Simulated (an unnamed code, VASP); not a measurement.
## Two plane-wave programs on TiO2

```
CELL_PARAMETERS angstrom
4.60731 0.00000 0.00000
0.00000 4.60731 0.00000
0.00000 0.00000 2.95483
ATOMIC_POSITIONS crystal
Ti 0.00000 0.00000 0.00000
Ti 0.50000 0.50000 0.50000
O 0.30454 0.30454 0.00000
O 0.19546 0.80454 0.50000
O 0.69546 0.69546 0.00000
O 0.80454 0.19546 0.50000
```

Alike in both runs: functional PBE; dispersion D4; k mesh 4 × 4 × 6; no spin polarisation.

The unnamed code relaxed the structure, and its values are those at the end. VASP's run is a single point on that final structure, the one shown.

|  | VASP | unnamed code |
| --- | --- | --- |
| version | VASP 6.6.1 | unnamed code |
| potentials or method | VASP PAW PBE potentials, release 64 (Ti_sv, O), cutoff 520 eV | plane waves, PAW |
| occupations | gaussian, width 0.01 eV | fixed |
| valence electrons in the cell | 48 | 48 |

The unnamed code gave:

| Quantity | Value |
| --- | --- |
| pressure (GPa) | 0.0 |
| rms of the force components (eV/Å) | 0.001 |

Q: Which values does VASP return?

A: Pressure (GPa): 0.7; rms of the force components (eV/Å): 0.012.

Time and hardware:

|  | unnamed code | VASP |
| --- | --- | --- |
| wall time | 14 s | not given |
| run on | 1 thread | 1 core |
| processor | Arm Neoverse V2 | Intel Xeon Platinum 8259CL (Skylake/Cascade Lake) |
| launch command | not recorded | `mpirun -np 1 vasp_std > vasp.out` |

Each time is that of a single run on a shared host, so it is rough. The unnamed code's time covers its whole relaxation, of 6 steps. The unnamed code was a development build.
